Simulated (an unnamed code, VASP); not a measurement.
# Two plane-wave programs on PdRh2

```
CELL_PARAMETERS angstrom
0.00000 2.95580 2.95580
2.95580 0.00000 2.95580
2.95580 2.95580 0.00000
ATOMIC_POSITIONS crystal
Pd 0.00000 0.00000 0.00000
Rh 0.25000 0.25000 0.25000
Rh 0.75000 0.75000 0.75000
```

Alike in both runs: functional PBE; k mesh 14 × 14 × 14; occupations gaussian, width 0.1 eV; no spin polarisation.

The unnamed code relaxed the structure, and its values are those at the end. VASP's run is a single point on that final structure, the one shown.

|  | VASP | unnamed code |
| --- | --- | --- |
| version | VASP 6.6.1 | unnamed code |
| potentials or method | VASP PAW PBE potentials, release 64 (Pd, Rh_pv) | scalar-relativistic, plane waves, PAW |
| plane-wave cutoff (eV) | 520 | 420 |
| valence electrons in the cell | 40 | 52 |

The unnamed code gave:

| Item | Value |
| --- | --- |
| gap on the k mesh at the Fermi level (eV) | none |
| pressure (GPa) | 0.0 |

Q: Estimate VASP's values.

A: gap on the k mesh at the Fermi level (eV): none; pressure (GPa): -0.1.

A gap of «none» marks a metal or a gap that the smearing closes. With one functional, cell and mesh, what is left measures potentials, basis and numerics. VASP's potentials hold 40 valence electrons a cell and the unnamed code's 52, so a difference there can come from the potentials and not from the codes.

How long it took:

|  | unnamed code | VASP |
| --- | --- | --- |
| wall time | 36 s | not given |
| run on | 1 thread | 1 core |
| processor | Arm Neoverse V1 | AMD EPYC 9R45 (Zen 5) |
| launch command | `dft run input.yaml --threads 1 --pin off --max-ram 2560MiB --backend cpu --events-out ev --progress --plain --runs-dir out` | `mpirun -np 1 vasp_std > vasp.out` |

Each run was timed once on a shared host, so it is rough. The unnamed code's time covers its whole relaxation, of 4 steps. The unnamed code was a development build.
